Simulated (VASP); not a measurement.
A run of VASP 6.6.1 is set up as follows.

The input INCAR:

```
SYSTEM = TiH5
  ALGO = Normal
  EDIFF = 1E-6
  ENCUT = 520
  GGA = PE
  ISIF = 2
  ISMEAR = 0
  LASPH = .TRUE.
  LCHARG = .FALSE.
  LREAL = .FALSE.
  LWAVE = .FALSE.
  NBANDS = 18
  NELM = 100
  PREC = Accurate
  SIGMA = 0.1
```

KPOINTS

```
k-points
0
G
  6 6 2
  0 0 0
```

POSCAR

```
TiH5
1.0
    2.5362733900      0.0000000000      0.0000000000
   -1.2681367000      2.1964771900      0.0000000000
    0.0000000000      0.0000000000     12.6912230500
Ti H
1 5
Direct
    0.0000000000      0.0000000000      0.0000000000
    0.6666666700      0.3333333300      0.1697627500
    0.0000000000      0.0000000000      0.3333671700
    0.6666666700      0.3333333300      0.5000000000
    0.0000000000      0.0000000000      0.6666328300
    0.6666666700      0.3333333300      0.8302372500
```

Potentials or basis: VASP PAW PBE potentials, release 64 (Ti_sv, H).

Command:

```bash
$ cat potpaw_PBE.64/Ti_sv/POTCAR potpaw_PBE.64/H/POTCAR > POTCAR
$ mpirun -np 1 vasp_std > vasp.out
```

Question: Predict the band gap on the k mesh.

Answer: Zero (an odd number of electrons rules out a gap without spin polarisation).

Question: Predict the largest force.

Answer: 1.808 eV/Å.

Stress tensor (GPa, compression positive):
```
 -1.49   0.00   0.00
  0.00  -1.49   0.00
  0.00   0.00 -25.70
```

Caveat: the k points lie up to 0.48 Å⁻¹ apart, too coarse for converged energies and pressures of a metal; an odd number of electrons without spin polarisation forces a metal; a magnetic or distorted state may lie lower.

The PBE single point behind this (6 atoms in its input) took 13 s of wall time on one MPI rank of Intel Xeon Platinum 8488C (Sapphire Rapids). The host was shared with other jobs.
